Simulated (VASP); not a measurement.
# Al2O3 (P1) in VASP: further runs, part 2 of 2

VASP 6.6.1. Earlier steps stand in the parts before.

### 4 Single point, LDA

The input, INCAR:

```
SYSTEM = Al2O3
ALGO = Normal
EDIFF = 1E-7
ENCUT = 520
GGA = CA
ISIF = 2
ISMEAR = -1
LASPH = .TRUE.
LCHARG = .FALSE.
LREAL = Auto
LWAVE = .FALSE.
NBANDS = 64
NELM = 60
PREC = Accurate
SIGMA = 0.3
```

The input, KPOINTS:

```
k-points
0
G
  3 3 3
  0 0 0
```

The input, POSCAR:

```
Al2O3
1.0
   -2.3621000000     -1.3637590000      8.5873330000
    2.3621000000     -1.3637590000      8.5873330000
    0.0000000000      2.7275180000      8.5873330000
Al O
8 12
Direct
    0.2362895929      0.2425128688      0.1357538855
    0.2410817274      0.0950675874     -0.0195318039
    0.4888067987      0.3320395153      0.2381786475
    0.5535548691      0.4321798215      0.3716949094
    0.7618599555      0.7619022907      0.5941828714
    0.6663397732      0.5606710885      0.5655130803
    0.9455401854      0.8252658533      0.7432224728
    0.9822441837      1.0421908414      0.8826491651
    0.3599683179      1.0462220752      0.6071471588
    0.6640024042      0.3978832729      0.9043592560
    0.9314006651      0.7411462305      0.2696044103
    0.3414311261      0.5333789691      0.7819673933
    0.9782009939      0.1873792675      0.5434136719
    0.6383265540      0.9305665100      0.1625991234
    0.9225800169      0.4722603861      0.0624106434
    0.2081071490      0.8718385744      0.3675816987
    0.5479431961      0.1317457446      0.7739754275
    0.8157197855      0.0965292347      0.3064646362
    0.4544840306      0.7053201510      0.0629852455
    0.1909350430      0.4163700373      0.6040721890
```

Potentials or basis: VASP PAW LDA potentials, release 64 (Al, O).

Run with:

```bash
$ cat potpaw_LDA.64/Al/POTCAR potpaw_LDA.64/O/POTCAR > POTCAR
$ mpirun -np 1 vasp_std > vasp.out
```

OUTCAR:

```text
SYSTEM = Al2O3
   EDIFF = 1E-7
   ENCUT = 520
   GGA = CA
   ISIF = 2
   ISMEAR = -1
   LASPH = .TRUE.
   LREAL = Auto
   NELM = 60
   PREC = Accurate

 ion  position               nearest neighbor table
   1  0.236  0.243  0.136-  12 1.61  13 1.80  15 1.87  14 1.96  16 2.02  17 2.12   2 2.59   7 2.68
                             7 2.78   6 3.01   6 3.01   7 3.16   4 3.29
   2  0.241  0.095  0.980-  17 1.69  19 1.70  16 1.85  20 1.88  18 1.97  15 2.04   4 2.57   1 2.59
                             4 2.80   4 2.89   5 2.95   7 3.12   7 3.21   5 3.28   7 3.32
   3  0.489  0.332  0.238-  10 1.50   9 1.66  18 1.91  19 1.95  20 2.05   5 2.47  11 2.51   4 2.57
                             8 2.58  11 2.66   5 2.79   5 3.10   8 3.17   6 3.31
   4  0.554  0.432  0.372-  19 1.81  15 1.82  18 1.85  17 1.86  20 1.89  16 2.01   3 2.57   2 2.57
                             2 2.80   2 2.89   7 3.01   7 3.02   7 3.09   5 3.17   1 3.29
   5  0.762  0.762  0.594-  18 1.71   9 1.86  11 1.91  20 2.00  10 2.07  19 2.08   3 2.47   3 2.79
                             6 2.82   2 2.95   3 3.10   4 3.17   8 3.19   8 3.22   2 3.28
   6  0.666  0.561  0.566-  12 1.73  13 1.77  14 1.90  10 1.92  11 1.92   8 2.48   5 2.82   1 3.01
                             1 3.01   8 3.13   8 3.14   3 3.31
   7  0.946  0.825  0.743-  16 1.64  15 1.66  17 1.75  12 2.04  13 2.14  14 2.54   1 2.68   1 2.78
[... 1112 lines left out ...]
     60      17.0314      0.00000
 [bands above 60 left out]

------------------------ aborting loop because EDIFF is reached ----------------------------------------

  FORCE on cell =-STRESS in cart. coord.  units (eV):
  Direction    XX          YY          ZZ          XY          YZ          ZX
  --------------------------------------------------------------------------------------
  -------------------------------------------------------------------------------------
  Total       22.7641783     38.1584124     23.2645088     -6.4860096      2.6351746     10.4080244
  in kB      219.7440364    368.3455399    224.5737577    -62.6098557     25.4375053    100.4693099
  external PRESSURE =     270.8877780 kB  Pullay stress =       0.0000000 kB

 VOLUME and BASIS-vectors are now :
 -----------------------------------------------------------------------------
  energy-cutoff  :      520.00
  volume of cell :      165.98
      direct lattice vectors                 reciprocal lattice vectors
    -2.362100000 -1.363759000  8.587333000    -0.211676051 -0.122211231  0.038816864
     2.362100000 -1.363759000  8.587333000     0.211676051 -0.122211231  0.038816864
     0.000000000  2.727518000  8.587333000     0.000000000  0.244422463  0.038816864

 POSITION                                       TOTAL-FORCE (eV/Angst)
 -----------------------------------------------------------------------------------
      0.01470     -0.28270      5.27740        -4.480513      3.680117      0.469052
     -0.34490      2.21582     11.30623         3.455211      2.651200     -1.659690
     -0.37030     -0.46980      9.09420         5.682713      7.133077      7.373085
     -0.28670     -0.33050     11.65670         1.593371     -0.210095      1.308040
      0.00010     -0.45740     18.18750        -2.859410      2.037166     -0.153247
     -0.24960     -0.13090     15.39300         2.667522     -3.493591     -1.946409
[... 12 lines left out ...]
      0.59250     -1.40990     10.50050        -2.620211     -3.603232     -3.324975
      0.53250      0.81940     10.40250         1.867173      1.953703      1.674897
 -----------------------------------------------------------------------------------
    total drift:                               -0.000921      0.000136      0.002190

  FREE ENERGIE OF THE ION-ELECTRON SYSTEM (eV)
  ---------------------------------------------------
  free  energy   TOTEN  =      -155.4018228775 eV

  energy  without entropy=     -155.3985793708  energy(sigma->0) =     -155.40020112
```

OSZICAR:

```text
N       E                     dE             d eps       ncg     rms          rms(c)
DAV:   1     0.491176028790E+03    0.49118E+03   -0.51167E+04  1792   0.143E+03
DAV:   2    -0.144473632442E+03   -0.63565E+03   -0.61495E+03  2200   0.318E+02
DAV:   3    -0.176291860658E+03   -0.31818E+02   -0.31671E+02  2192   0.739E+01
DAV:   4    -0.176585600100E+03   -0.29374E+00   -0.29318E+00  2168   0.792E+00
DAV:   5    -0.176589185609E+03   -0.35855E-02   -0.35843E-02  2088   0.841E-01    0.277E+01
DAV:   6    -0.156097724299E+03    0.20491E+02   -0.74645E+01  2104   0.342E+01    0.104E+01
DAV:   7    -0.155672951726E+03    0.42477E+00   -0.20903E+00  2104   0.614E+00    0.492E+00
DAV:   8    -0.155442746089E+03    0.23021E+00   -0.19605E-01  2136   0.258E+00    0.180E+00
DAV:   9    -0.155401793321E+03    0.40953E-01   -0.48351E-02  2144   0.142E+00    0.379E-01
DAV:  10    -0.155402115309E+03   -0.32199E-03   -0.10999E-02  2128   0.514E-01    0.251E-01
DAV:  11    -0.155401855558E+03    0.25975E-03   -0.13487E-03  2128   0.209E-01    0.133E-01
DAV:  12    -0.155401830093E+03    0.25465E-04   -0.19269E-04  2184   0.880E-02    0.406E-02
DAV:  13    -0.155401823194E+03    0.68992E-05   -0.62980E-05  2128   0.611E-02    0.114E-02
DAV:  14    -0.155401823910E+03   -0.71555E-06   -0.24191E-05  2152   0.222E-02    0.870E-03
DAV:  15    -0.155401823037E+03    0.87285E-06   -0.54546E-06  2128   0.116E-02    0.379E-03
DAV:  16    -0.155401822884E+03    0.15312E-06   -0.72890E-07  2184   0.613E-03    0.171E-03
DAV:  17    -0.155401822877E+03    0.60963E-08   -0.50130E-07  1968   0.382E-03
   1 F= -.15540182E+03 E0= -.15540020E+03  d E =-.324351E-02
```

Wall time 41 min (1 thread of AMD EPYC 7R43 (Zen 3), shared host); peak memory 0.5 GiB.

Results:

```
Free energy            : -155.4018 eV
Pressure               : 27.1 GPa
Largest force          : 11.728 eV/Å
Band gap on the k mesh : 4.08 eV
```

Forces on the atoms (eV/Å):
```
Al  -4.481  3.680  0.469
Al   3.455  2.651 -1.660
Al   5.683  7.133  7.373
Al   1.593 -0.210  1.308
Al  -2.859  2.037 -0.153
Al   2.668 -3.494 -1.946
Al   1.652  0.292  5.335
Al  -3.742 -0.903 -4.612
O   -1.981  3.352 -4.039
O    0.257 -9.397 -4.705
O   -3.894  2.703  4.165
O    3.699 -2.844  3.055
O    0.010 -0.023  1.432
O    0.973  0.118 -2.119
O   -0.987  2.680 -1.166
O   -1.693 -2.480  0.017
O   -0.703 -2.263 -0.555
O    1.104 -1.385 -0.549
O   -2.620 -3.603 -3.325
O    1.867  1.954  1.675
```

Caveat: the k points lie up to 0.52 Å⁻¹ apart; an odd mesh through Γ misses points on the zone boundary, where band edges can lie; forces of over 1 eV/Å act on the atoms, so gaps and moduli don't describe the material at rest.

### 5 Overview

```tsv
cell	gap on the mesh (eV)	pressure (GPa)	largest force (eV/Å)
as given, atomic positions A	5.82	7.1	4.58
as given, atomic positions B	4.72	15.4	4.82
as given, atomic positions C	4.08	27.1	11.73
```

Alike in all rows: task single point; level LDA; potentials or basis VASP PAW LDA potentials, release 64 (Al, O); no spin polarisation; k mesh 3 × 3 × 3; cutoff (eV) 520; smearing fermi-dirac 0.3 eV.

Caveats: all runs use coarse meshes; an odd mesh through Γ misses points on the zone boundary, where band edges can lie; forces of over 1 eV/Å act on the atoms, so gaps and moduli don't describe the material at rest.

Absolute energies hang on the potentials; compare differences alone.
